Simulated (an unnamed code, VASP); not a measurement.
One calculation of CrSi5O12, two programs

```
CELL_PARAMETERS angstrom
9.83272 0.00000 0.00000
-2.45818 4.25769 0.00000
0.00000 0.00000 5.40840
ATOMIC_POSITIONS crystal
Cr 0.22742 0.00846 0.67160
Si 0.73218 0.98652 0.66109
Si 0.99514 0.45578 0.33336
Si 0.50222 0.46095 0.32611
Si 0.26880 0.55272 0.01585
Si 0.76865 0.52412 0.99063
O 0.20244 0.32069 0.77618
O 0.70364 0.25788 0.77602
O 0.36617 0.12449 0.43276
O 0.85722 0.12060 0.43467
O 0.43331 0.59122 0.11266
O 0.93263 0.57511 0.10257
O 0.14053 0.41471 0.23882
O 0.64018 0.41126 0.21173
O 0.04622 0.70896 0.55863
O 0.56704 0.70972 0.55346
O 0.29723 0.89440 0.92847
O 0.79838 0.85336 0.87600
```

Alike in both runs: task single point; functional PBEsol; k mesh 4 × 4 × 3; occupations gaussian, width 0.05 eV; collinear spin; Hubbard terms Cr d U = 3.0 eV.

|  | VASP | unnamed code |
| --- | --- | --- |
| version | VASP 6.6.1 | unnamed code |
| potentials or method | VASP PAW PBE potentials, release 64 (Cr_pv, Si, O) | scalar-relativistic, plane waves, PAW |
| plane-wave cutoff (eV) | 520 | 420 |
| valence electrons in the cell | 104 | 106 |

```csv
,VASP,unnamed code,unnamed code less VASP
gap on the k mesh at the Fermi level (eV),2.04,1.98,-0.053
least direct gap on the mesh (eV),2.21,2.16,-0.059
pressure (GPa),2.5,1.5,-1.00
"traceless stress, the component that is largest in VASP (GPa)",-0.71,-0.67,+0.034
rms of the force components (eV/Å),0.050,0.005,-0.0457
net moment per atom (μB),0.11,0.11,0.000
size of the moment on the site where the two differ most (μB),1.90,1.51,-0.384
```

VASP's potentials were made for PBE, not for PBEsol. Site moments also hang on the region over which each program counts them. The programs project onto different local orbitals, so the same U acts differently, and such runs can settle in different states. Atom by atom the forces differ by 0.051 eV/Å (rms over components). VASP's potentials hold 104 valence electrons a cell and the unnamed code's 106, so a difference there can come from the potentials and not from the codes. The unnamed code's warnings: specified occupation not kept.

Time and hardware:

|  | VASP | unnamed code |
| --- | --- | --- |
| wall time | not given | 48 s |
| run on | 4 cores (one MPI rank each) | 8 threads |
| processor | Intel Xeon 6975P-C (Granite Rapids) | Arm Neoverse V2 |
| launch command | `mpirun -np 4 vasp_std > vasp.out` | `dft run input.yaml --threads 8 --pin off --max-ram 16384MiB --backend cpu --events-out ev --progress --plain --runs-dir out` |

Each run was timed once on a host shared with other jobs, which can slow it. A time includes anything else that the run computed. The unnamed code was a development build. These times show the scale of the cost.
